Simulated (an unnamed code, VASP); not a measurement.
One calculation of In2GaN3, two programs

```
Ga N In
1.0
    -1.66622    1.66622    7.15355
     1.66622   -1.66622    7.15355
     1.66622    1.66622   -7.15355
Ga N In
1 3 2
Cartesian
  0.0000 0.0000 0.0000
  1.6662 0.0000 6.1467
  0.0000 1.6662 3.5768
  1.6662 0.0000 1.0068
  0.0000 0.0000 4.8579
  0.0000 0.0000 9.4492
```

Alike in both runs: task single point; functional r2SCAN; k mesh 8 × 8 × 8; occupations fermi-dirac, width 0.02 eV; no spin polarisation.

|  | VASP | unnamed code |
| --- | --- | --- |
| version | VASP 6.6.1 | unnamed code |
| potentials or method | VASP PAW PBE potentials, release 64 (Ga_d, N, In_d) | plane waves, PAW |
| plane-wave cutoff (eV) | 520 | 500 |
| valence electrons in the cell | 54 | 54 |

The unnamed code gave:

- pressure (GPa): 11.1
- rms of the force components (eV/Å): 0.035

Task: Estimate VASP's values.

Result: Pressure (GPa): 11.8; rms of the force components (eV/Å): 0.027.

VASP's potentials were made for PBE, not for r2SCAN.

Time and hardware:

- unnamed code: 14 s of wall time on 2 threads of an Arm Neoverse V2, started by `dft run input.yaml --threads 2 --pin off --max-ram 3686MiB --backend cpu --events-out ev --progress --plain --runs-dir out`.

Each run was timed once on a shared host, so it is rough. A time includes anything else that the run computed. The unnamed code was a development build. These times show the scale of the cost.
